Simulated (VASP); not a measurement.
Wanted: the native input for a VASP 6.6.1 run.

| Property | Result |
| --- | --- |
| Task | single point |
| Functional | PBE |
| Potentials or basis | VASP PAW PBE potentials, release 64 (Zr_sv, W_sv) |
| Cutoff | 500 eV |
| k mesh | 4 × 4 × 6 |
| Occupations | gaussian, width 0.2 eV |
| Spin | no spin polarisation |
| Dipole correction | no |
| Further INCAR settings | ALGO = Normal; EDIFF = 1e-06; NBANDS = 33 |

The structure of Zr3W lies in POSCAR:

```
Zr3W
1.0
    2.9134678950     -5.0166576397      0.0000000000
    2.9134678950      5.0166576397      0.0000000000
    0.0000000000      0.0000000000      2.8890973173
Zr W
3 1
Direct
    0.0000000000      0.5000000000      0.5000000000
    0.5000000000      0.0000000000      0.5000000000
    0.0000000000      0.0000000000      0.0000000000
    0.5000000000      0.5000000000      0.5000000000
```

The cell was generated, and may not be a known phase.

These files were run (other wordings do the same):

INCAR

```
SYSTEM = Zr3W
PREC = Accurate
ENCUT = 500
EDIFF = 1E-6
ISMEAR = 0
SIGMA = 0.2
LREAL = .False.
LASPH = .True.
NELM = 120
ALGO = Normal
ISIF = 2
LWAVE = .False.
LCHARG = .False.
GGA = PE
NBANDS = 33
GGA_COMPAT = .False.
```

KPOINTS

```
Automatic mesh
0
Gamma
  4 4 6
  0 0 0
```

Potentials or basis: VASP PAW PBE potentials, release 64 (Zr_sv, W_sv).

Run with:

```sh
$ cat potpaw_PBE.64/Zr_sv/POTCAR potpaw_PBE.64/W_sv/POTCAR > POTCAR
$ mpirun -np 1 vasp_std > vasp.out
```

It gave:

The pressure is -0.2 GPa and the band gap on the k mesh is zero (bands 25 and 26 overlap by 1.86 eV).

Caveat: the k points lie up to 0.36 Å⁻¹ apart, too coarse for converged energies and pressures of a metal; spin-orbit coupling is left out, which moves the levels of the heavy elements.

Run time: 59 s on 1 thread of Intel Xeon 8259CL, with other jobs on the host, peak memory 0.23 GiB.
